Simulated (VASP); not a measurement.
# TiS2 in VASP: notebook

The runs below take TiS2 through single point, with PBE+D3(BJ), RPBE+D3(BJ).

Program: VASP 6.6.1. These are calculated values, not measurements. Logs are shortened: lines on timing, memory, paths and dates and some standing lists are left out, and cuts for length are marked.

### Step 1. The cell of the first run

The cell holds a slab with vacuum, 6 atoms: a = 3.306 Å, b = 3.306 Å, c = 23.543 Å, α = 90.00°, β = 90.00°, γ = 120.00°.

### Step 2. Single point, PBE+D3(BJ)

File INCAR:

```
SYSTEM = TiS2
  PREC = Accurate
  ENCUT = 400
  EDIFF = 1E-6
  ISMEAR = 0
  SIGMA = 0.05
  LREAL = .FALSE.
  LASPH = .TRUE.
  NELM = 120
  ALGO = Normal
  ISIF = 2
  LWAVE = .FALSE.
  LCHARG = .FALSE.
  LDIPOL = .TRUE.
  IDIPOL = 3
  DIPOL = 0.5 0.5 0.391
  GGA = PE
  IVDW = 12
  NBANDS = 33
  GGA_COMPAT = .FALSE.
  NELMDL = -8
```

File KPOINTS:

```
Automatic mesh
0
G
  9 9 1
  0 0 0
```

File POSCAR:

```
TiS2
1.0
    3.3063494837      0.0000000000      0.0000000000
   -1.6531747418      2.8633826467      0.0000000000
    0.0000000000      0.0000000000     23.5434107970
Ti S
2 4
Direct
    0.0000000000      0.0000000000      0.2555093298
    0.6666666667      1.3333333333      0.5257798315
    0.3333333333      0.6666666667      0.3193201108
    0.3333333333      0.6666666667      0.1911362818
    0.3333333333      0.6666666667      0.5901522767
    0.3333333333      0.6666666667      0.4619675186
```

Potentials or basis: VASP PAW PBE potentials, release 64 (Ti_sv, S).

The run is started by

```sh
cat potpaw_PBE.64/Ti_sv/POTCAR potpaw_PBE.64/S/POTCAR > POTCAR
mpirun -np 1 vasp_std > vasp.out
```

OUTCAR:

```text
SYSTEM = TiS2
   PREC = Accurate
   ENCUT = 400
   EDIFF = 1E-6
   ISMEAR = 0
   LREAL = .FALSE.
   LASPH = .TRUE.
   NELM = 120
   ISIF = 2
   GGA = PE
   IVDW = 12
   NELMDL = -8
 IVDW          = 12

 ion  position               nearest neighbor table
   1  0.000  0.000  0.256-   3 2.43   3 2.43   3 2.43   4 2.44   4 2.44   4 2.44
   2  0.667  0.333  0.526-   6 2.43   6 2.43   6 2.43   5 2.44   5 2.44   5 2.44
   3  0.333  0.667  0.319-   1 2.43   1 2.43   1 2.43
   4  0.333  0.667  0.191-   1 2.44   1 2.44   1 2.44
   5  0.333  0.667  0.590-   2 2.44   2 2.44   2 2.44
   6  0.333  0.667  0.462-   2 2.43   2 2.43   2 2.43

  LATTYP: Found a hexagonal cell.
 ALAT       =     3.3063494837
 C/A-ratio  =     7.1206661344

  Lattice vectors:

 A1 = (   3.3063494837,   0.0000000000,   0.0000000000)
 A2 = (  -1.6531747418,   2.8633826467,   0.0000000000)
 A3 = (   0.0000000000,   0.0000000000,  23.5434107970)

Analysis of symmetry for initial positions (statically):
=====================================================================
 Subroutine PRICEL returns:
 Original cell was already a primitive cell.

 Routine SETGRP: Setting up the symmetry group for a
 hexagonal supercell.

 Subroutine GETGRP returns: Found 12 space group operations
 (whereof  6 operations were pure point group operations)
 out of a pool of 24 trial point group operations.

The static configuration has the point symmetry C_3v.
 The point group associated with its full space group is D_3d.

Analysis of symmetry for dynamics (positions and initial velocities):
=====================================================================
 Subroutine PRICEL returns:
 Original cell was already a primitive cell.

 Routine SETGRP: Setting up the symmetry group for a
 hexagonal supercell.

 Subroutine GETGRP returns: Found 12 space group operations
 (whereof  6 operations were pure point group operations)
 out of a pool of 24 trial point group operations.

The dynamic configuration has the point symmetry C_3v.
 The point group associated with its full space group is D_3d.

 Subroutine INISYM returns: Found 12 space group operations
 (whereof  6 operations are pure point group operations),
 and found     1 'primitive' translations

----------------------------------------------------------------------------------------

                                     Primitive cell

  volume of cell :     222.8936

  direct lattice vectors                    reciprocal lattice vectors
     3.306349484  0.000000000  0.000000000     0.302448366  0.174618646  0.000000000
    -1.653174742  2.863382647  0.000000000     0.000000000  0.349237291  0.000000000
     0.000000000  0.000000000 23.543410797     0.000000000  0.000000000  0.042474729

  length of vectors
     3.306349484  3.306349484 23.543410797     0.349237291  0.349237291  0.042474729

  position of ions in fractional coordinates (direct lattice)
     0.000000000  0.000000000  0.255509330
     0.666666667  0.333333333  0.525779832
     0.333333333  0.666666667  0.319320111
     0.333333333  0.666666667  0.191136282
     0.333333333  0.666666667  0.590152277
     0.333333333  0.666666667  0.461967519

  ion indices of the primitive-cell ions
   primitive index   ion index
                 1           1
                 2           2
                 3           3
                 4           4
                 5           5
                 6           6

----------------------------------------------------------------------------------------

 KPOINTS: Automatic mesh

Automatic generation of k-mesh.
 Grid dimensions read from file:
 generate k-points for:    9    9    1

 Generating k-lattice:

  Cartesian coordinates                     Fractional coordinates (reciprocal lattice)
     0.033605374  0.019402072  0.000000000     0.111111111  0.000000000  0.000000000
     0.000000000  0.038804143  0.000000000     0.000000000  0.111111111  0.000000000
     0.000000000  0.000000000  0.042474729     0.000000000  0.000000000  1.000000000

  Length of vectors
     0.038804143  0.038804143  0.042474729

  Shift w.r.t. Gamma in fractional coordinates (k-lattice)
     0.000000000  0.000000000  0.000000000

 Subroutine IBZKPT returns following result:
 ===========================================

 Found     12 irreducible k-points:

 Following reciprocal coordinates:
            Coordinates               Weight
  0.000000  0.000000  0.000000      1.000000
  0.111111 -0.000000  0.000000      6.000000
  0.222222  0.000000  0.000000      6.000000
  0.333333 -0.000000  0.000000      6.000000
  0.444444  0.000000  0.000000      6.000000
  0.111111  0.111111  0.000000      6.000000
  0.222222  0.111111  0.000000     12.000000
  0.333333  0.111111  0.000000     12.000000
  0.444444  0.111111  0.000000      6.000000
  0.222222  0.222222  0.000000      6.000000
  0.333333  0.222222  0.000000     12.000000
  0.333333  0.333333  0.000000      2.000000
   k-points           NKPTS =     12   k-points in BZ     NKDIM =     12   number of bands    NBANDS=     33
   number of dos      NEDOS =    301   number of ions     NIONS =      6
   total plane-waves  NPLWV =  92160
   dimension x,y,z NGX =    24 NGY =   24 NGZ =  160
   dimension x,y,z NGXF=    48 NGYF=   48 NGZF=  320
   ions per type =               2   4
   NGX,Y,Z   is equivalent  to a cutoff of  12.07, 12.07, 11.30 a.u.
   NGXF,Y,Z  is equivalent  to a cutoff of  24.13, 24.13, 22.60 a.u.
 SYSTEM =  TiS2
   PREC   = accura    normal or accurate (medium, high low for compatibility)
   ISTART =      0    job   : 0-new  1-cont  2-samecut
   ICHARG =      2    charge: 1-file 2-atom 10-const
   ISPIN  =      1    spin polarized calculation?
   LNONCOLLINEAR =      F non collinear calculations
   LSORBIT =      F    spin-orbit coupling
   LASPH  =      T    aspherical Exc in radial PAW
   ENCUT  =  400.0 eV  29.40 Ry    5.42 a.u.   5.39  5.39 38.39*2*pi/ulx,y,z
   NELM   =    120;   NELMIN=  2; NELMDL= -8     # of ELM steps
   EDIFF  = 0.1E-05   stopping-criterion for ELM
   LREAL  =      F    real-space projection
   EDIFFG = 0.1E-04   stopping-criterion for IOM
   NSW    =      0    number of steps for IOM
   IBRION =     -1    ionic relax: 0-MD 1-quasi-New 2-CG
   NFREE  =      0    steps in history (QN), initial steepest desc. (CG)
   ISIF   =      2    stress and relaxation
   ISYM   =      2    0-nonsym 1-usesym 2-fastsym
   POTIM  = 0.5000    time-step for ionic-motion
   TEBEG  =    0.0;   TEEND  =   0.0 temperature during run
   PSTRESS=    0.0 pullay stress
   NELECT =      48.0000    total number of electrons
   NUPDOWN=      -1.0000    fix difference up-down
   EMIN   =  10.00;   EMAX   =-10.00  energy-range for DOS
   EFERMI =   0.00;   METHOD = LEGACY
   ISMEAR =     0;   SIGMA  =   0.05  broadening in eV -4-tet -1-fermi 0-gaus
   EFERMI_NEDOS =   21; number of points for ismear=-14 and -15
   IALGO  =     38    algorithm
   IMIX   =      4    mixing-type and parameters
     AMIX     =   0.40;   BMIX     =  1.00
     AMIX_MAG =   1.60;   BMIX_MAG =  1.00
  volume/ion in A,a.u.               =      37.15       250.69
  Fermi-wavevector in a.u.,A,eV,Ry     =   0.981272  1.854335 13.100978  0.962895
  Thomas-Fermi vector in A             =   2.112266
   LORBIT       =      0    0 simple, 1 ext, 2 COOP (PROOUT), +10 PAW based schemes
   GGA     = PE    functional components
   LHFCALC =     F    Hartree Fock is set to
   AEXX    =    0.0000 exact exchange contribution
   IVDW    =    12    specifies the selected vdW correction
   LEPSILON=     F    determine dielectric tensor
   LRPA    =     F    only Hartree local field effects (RPA)
 non-spin polarized calculation
 Gauss-broadening in eV      SIGMA  =   0.05
  energy-cutoff  :      400.00
  volume of cell :      222.89
 maximum number of plane-waves:      4109
 NGX is ok and might be reduce to    24
   NGX = 11   NGY = 11   NGZ = 77

 dipolmoment           0.000000      0.000000     -0.000000 electrons x Angstroem

 number of electron      47.9999994 magnetization

 dipolmoment           0.000000      0.000000      0.000343 electrons x Angstroem

 Free energy of the ion-electron system (eV)
  ---------------------------------------------------
  ext. energy  EPLUGINS =         0.00000000
  ---------------------------------------------------
  free energy    TOTEN  =       -38.98130642 eV

  energy without entropy =      -38.98130642  energy(sigma->0) =      -38.98130642

 E-fermi :  -0.4076     XC(G=0):  -5.6284

 val. band max:       -0.6308984004   @ k =   0.1111   0.1111   0.0000
 cond. band min:      -0.1846412378   @ k =   0.4444   0.0000   0.0000
 fundamental gap:      0.4462571626
 Fermi energy:        -0.4076416027

 k-point     1 :       0.0000    0.0000    0.0000
  band No.  band energies     occupation
      1     -57.4940      2.00000
      2     -57.4894      2.00000
      3     -33.7213      2.00000
      4     -33.7213      2.00000
      5     -33.7167      2.00000
      6     -33.7167      2.00000
[... 25 lines left out ...]
     32       2.6344      0.00000
     33       2.6957      0.00000

 k-point     2 :       0.1111   -0.0000    0.0000
  band No.  band energies     occupation
      1     -57.4918      2.00000
      2     -57.4873      2.00000
      3     -33.7417      2.00000
      4     -33.7372      2.00000
      5     -33.7259      2.00000
      6     -33.7214      2.00000
[... 25 lines left out ...]
     32       2.5554      0.00000
     33       2.6516      0.00000
[... 322 lines left out ...]
     32       2.9428      0.00000
     33       3.6101      0.00000

 k-point    12 :       0.3333    0.3333    0.0000
  band No.  band energies     occupation
      1     -57.4736      2.00000
      2     -57.4690      2.00000
      3     -33.8528      2.00000
      4     -33.8482      2.00000
      5     -33.8282      2.00000
      6     -33.8236      2.00000
[... 25 lines left out ...]
     32       2.8798      0.00000
     33       3.6237      0.00000

------------------------ aborting loop because EDIFF is reached ----------------------------------------

 vacuum level on the upper side and lower side of the slab       (xc-potential included)        -0.162        -0.169

 Edisp (eV)   -1.92994

 E8    (eV) :    -0.8068

  FORCE on cell =-STRESS in cart. coord.  units (eV):
  Direction    XX          YY          ZZ          XY          YZ          ZX
  --------------------------------------------------------------------------------------
  -------------------------------------------------------------------------------------
  Total      -0.33537    -0.33537    -0.15120    -0.00000    -0.00000     0.00000
  in kB      -2.41065    -2.41065    -1.08684    -0.00000    -0.00000     0.00000
  external pressure =       -1.97 kB  Pullay stress =        0.00 kB

 VOLUME and BASIS-vectors are now :
 -----------------------------------------------------------------------------
  energy-cutoff  :      400.00
  volume of cell :      222.89
      direct lattice vectors                 reciprocal lattice vectors
     3.306349484  0.000000000  0.000000000     0.302448366  0.174618646  0.000000000
    -1.653174742  2.863382647  0.000000000     0.000000000  0.349237291  0.000000000
     0.000000000  0.000000000 23.543410797     0.000000000  0.000000000  0.042474729

 POSITION                                       TOTAL-FORCE (eV/Angst)
 -----------------------------------------------------------------------------------
      0.00000      0.00000      6.01556         0.000000     -0.000000     -0.002260
      1.65317      0.95446     12.37865        -0.000000      0.000000      0.002260
     -0.00000      1.90892      7.51788        -0.000000      0.000000      0.007314
     -0.00000      1.90892      4.50000         0.000000      0.000000     -0.006888
     -0.00000      1.90892     13.89420        -0.000000      0.000000      0.006888
     -0.00000      1.90892     10.87629         0.000000     -0.000000     -0.007314
 -----------------------------------------------------------------------------------
    total drift:                                0.000000     -0.000000      0.049070

  FREE ENERGIE OF THE ION-ELECTRON SYSTEM (eV)
  ---------------------------------------------------
  free  energy   TOTEN  =       -40.9112501869 eV

  energy  without entropy=      -40.9112501868  energy(sigma->0) =      -40.91125019

 vacuum level on the upper side and lower side of the slab         5.757         5.750
```

Wall time 4.5 min (1 thread of Intel Xeon 8259CL, shared host); peak memory 0.31 GiB.

What came out:

```yaml
Free_energy: -40.9113 eV
Largest_force: 0.007 eV/Å
Band_gap_on_the_k_mesh: 0.45 eV (least direct gap 0.80 eV)
Dispersion_energy_per_atom: -0.322 eV
```

Forces on the atoms (eV/Å):
```
Ti   0.000  0.000 -0.002
Ti   0.000  0.000  0.002
S    0.000  0.000  0.007
S    0.000  0.000 -0.007
S    0.000  0.000  0.007
S    0.000  0.000 -0.007
```

### Step 3. Single point, PBE+D3(BJ) (layers slid over each other, then relaxed in part)

File INCAR:

```
SYSTEM = TiS2
ALGO = Normal
DIPOL = 0.5 0.5 0.377
EDIFF = 1E-6
ENCUT = 400
GGA = PE
GGA_COMPAT = .False.
IDIPOL = 3
ISIF = 2
ISMEAR = 0
IVDW = 12
LASPH = .True.
LCHARG = .True.
LDIPOL = .True.
LELF = .True.
LREAL = .False.
LVACPOTAV = .True.
LVHAR = .True.
LWAVE = .False.
NBANDS = 33
NELM = 120
NELMDL = -8
PREC = Accurate
SIGMA = 0.05
```

File KPOINTS:

```
k-points
0
Gamma
  9 9 1
  0 0 0
```

File POSCAR:

```
TiS2
1.0
    3.3063494837      0.0000000000      0.0000000000
   -1.6531747418      2.8633826467      0.0000000000
    0.0000000000      0.0000000000     23.5434107970
Ti S
2 4
Direct
    0.0000000000      0.0000000000      0.2555110537
    1.0000000000      2.0000000000      0.4981475151
    0.3333333333      0.6666666667      0.3191402958
    0.3333333333      0.6666666667      0.1911362818
    0.6666666667      1.3333333333      0.5625250901
    0.6666666667      1.3333333333      0.4345206961
```

Potentials or basis: VASP PAW PBE potentials, release 64 (Ti_sv, S).

The run is started by

```sh
cat potpaw_PBE.64/Ti_sv/POTCAR potpaw_PBE.64/S/POTCAR > POTCAR
mpirun -np 1 vasp_std > vasp.out
```

Run time: 4.9 min. Hardware: 1 thread of Intel Xeon 8259CL, shared host; peak memory 0.31 GiB.

The run converged. Its results:

| Quantity | Value |
| --- | --- |
| Free energy | -41.0184 eV |
| Largest force | 0.009 eV/Å |
| Band gap on the k mesh | 0.35 eV (least direct gap 0.74 eV) |
| Dispersion energy per atom | -0.343 eV |

Forces on the atoms (eV/Å):
```
Ti   0.000  0.000 -0.003
Ti   0.000  0.000  0.003
S    0.000  0.000  0.008
S    0.000  0.000 -0.009
S    0.000  0.000  0.009
S    0.000  0.000 -0.008
```

Levels at points of the mesh, in eV from the valence-band top:
| k point | band 20 | band 21 | band 22 | band 23 | band 24 | band 25 | band 26 | band 27 | band 28 | band 29 |
| --- | --- | --- | --- | --- | --- | --- | --- | --- | --- | --- |
| (0.00, 0.00, 0.00) | -0.56 | -0.56 | -0.53 | -0.53 | -0.09 | 1.34 | 1.85 | 2.87 | 2.87 | 3.03 |

Caveat: the cell differs from its parent crystal (layers slid over each other, then relaxed in part).

### Step 4. Single point, PBE+D3(BJ) (layers slid over each other, then relaxed in part)

File INCAR:

```
  ALGO = Normal
  DIPOL = 0.5 0.5 0.381
  EDIFF = 1E-6
  ENCUT = 400
  GGA = PE
  GGA_COMPAT = False
  IDIPOL = 3
  ISIF = 2
  ISMEAR = 0
  IVDW = 12
  LASPH = True
  LCHARG = False
  LDIPOL = True
  LREAL = False
  LWAVE = False
  NBANDS = 33
  NELM = 120
  NELMDL = -8
  PREC = Accurate
  SIGMA = 0.05
```

File KPOINTS:

```
k-points
0
Gamma
  9 9 1
```

File POSCAR:

```
TiS2
1.0
    3.3063494837      0.0000000000      0.0000000000
   -1.6531747418      2.8633826467      0.0000000000
    0.0000000000      0.0000000000     23.5434107970
Ti S
2 4
Direct
    0.0000000000      0.0000000000      0.2553236958
    1.3333333333      1.6666666667      0.5073583114
    0.3333333333      0.6666666667      0.3192212686
    0.3333333333      0.6666666667      0.1911362818
    1.0000000000      1.0000000000      0.5715471069
    1.0000000000      1.0000000000      0.4434610697
```

The run is started by

```sh
cat potpaw_PBE.64/Ti_sv/POTCAR potpaw_PBE.64/S/POTCAR > POTCAR
mpirun -np 1 vasp_std > vasp.out
```

Run time: 4.3 min. Hardware: 1 thread of Intel Xeon 8259CL, shared host; peak memory 0.31 GiB.

Results (log left out):

- Free energy: -40.9788 eV
- Largest force: 0.009 eV/Å
- Band gap on the k mesh: 0.39 eV (least direct gap 0.89 eV)
- Dispersion energy per atom: -0.335 eV

Forces on the atoms (eV/Å):
```
Ti   0.000  0.000  0.000
Ti   0.000  0.000  0.000
S    0.000  0.000  0.007
S    0.000  0.000 -0.009
S    0.000  0.000  0.009
S    0.000  0.000 -0.007
```

Levels at points of the mesh, in eV from the valence-band top:
| k point | band 22 | band 23 | band 24 | band 25 | band 26 | band 27 |
| --- | --- | --- | --- | --- | --- | --- |
| (0.00, 0.00, 0.00) | -0.44 | -0.44 | -0.12 | 1.44 | 1.82 | 3.04 |

Caveat: the cell differs from its parent crystal (layers slid over each other, then relaxed in part).

### Step 5. Single point, RPBE+D3(BJ)

File INCAR:

```
SYSTEM = TiS2
  PREC = Accurate
  ENCUT = 400
  EDIFF = 1E-6
  ISMEAR = 0
  SIGMA = 0.05
  LREAL = .False.
  LASPH = .True.
  NELM = 120
  ALGO = Normal
  ISIF = 2
  LWAVE = .False.
  LCHARG = .True.
  LDIPOL = .True.
  IDIPOL = 3
  DIPOL = 0.5 0.5 0.391
  GGA = RP
  IVDW = 12
  LELF = .True.
  LVHAR = .True.
  LVACPOTAV = .True.
  NBANDS = 33
  GGA_COMPAT = .False.
  NELMDL = -8
```

File KPOINTS:

```
regular mesh
0
Gamma
  9 9 1
  0 0 0
```

File POSCAR:

```
TiS2
1.0
    3.3063494837      0.0000000000      0.0000000000
   -1.6531747418      2.8633826467      0.0000000000
    0.0000000000      0.0000000000     23.5434107970
Ti S
2 4
Direct
    0.0000000000      0.0000000000      0.2555093298
    0.6666666667      1.3333333333      0.5257798315
    0.3333333333      0.6666666667      0.3193201108
    0.3333333333      0.6666666667      0.1911362818
    0.3333333333      0.6666666667      0.5901522767
    0.3333333333      0.6666666667      0.4619675186
```

The run is started by

```sh
cat potpaw_PBE.64/Ti_sv/POTCAR potpaw_PBE.64/S/POTCAR > POTCAR
mpirun -np 1 vasp_std > vasp.out
```

Run time: 4.3 min. Hardware: 1 thread of Intel Xeon 8259CL, shared host; peak memory 0.31 GiB.

It converged, with:

```yaml
Free_energy: -46.7001 eV
Largest_force: 0.577 eV/Å
Band_gap_on_the_k_mesh: 0.50 eV (least direct gap 0.85 eV)
Dispersion_energy_per_atom: -1.628 eV
```

Forces in eV/Å, atoms in the order of the input:
```
Ti   0.000  0.000 -0.005
Ti   0.000  0.000  0.005
S    0.000  0.000 -0.493
S    0.000  0.000  0.577
S    0.000  0.000 -0.577
S    0.000  0.000  0.493
```

Levels at points of the mesh, in eV from the valence-band top:
| k point | band 22 | band 23 | band 24 | band 25 | band 26 | band 27 |
| --- | --- | --- | --- | --- | --- | --- |
| (0.00, 0.00, 0.00) | -0.43 | -0.43 | -0.29 | 1.46 | 1.84 | 3.04 |

Caveat: the PAW data sets were made with another functional, which shifts forces and pressure a little.

### Step 6. Overview

```csv
level,cell,gap on the mesh (eV),largest force (eV/Å)
PBE+D3(BJ),"a = 3.306, b = 3.306, c = 23.543 Å, angles 90.0, 90.0, 120.0°, 6 atoms, atomic positions A",0.45,0.01
PBE+D3(BJ),"a = 3.306, b = 3.306, c = 23.543 Å, angles 90.0, 90.0, 120.0°, 6 atoms, atomic positions B",0.35,0.01
PBE+D3(BJ),"a = 3.306, b = 3.306, c = 23.543 Å, angles 90.0, 90.0, 120.0°, 6 atoms, atomic positions C",0.39,0.01
RPBE+D3(BJ),"a = 3.306, b = 3.306, c = 23.543 Å, angles 90.0, 90.0, 120.0°, 6 atoms, atomic positions A",0.50,0.58
```

Alike in all rows: task single point; potentials or basis VASP PAW PBE potentials, release 64 (Ti_sv, S); no spin polarisation; k mesh 9 × 9 × 1; cutoff (eV) 400; smearing gaussian 0.05 eV.

Caveats: the PAW data sets were made with another functional, which shifts forces and pressure a little (at least some runs).

Absolute energies hang on the potentials; compare differences alone.
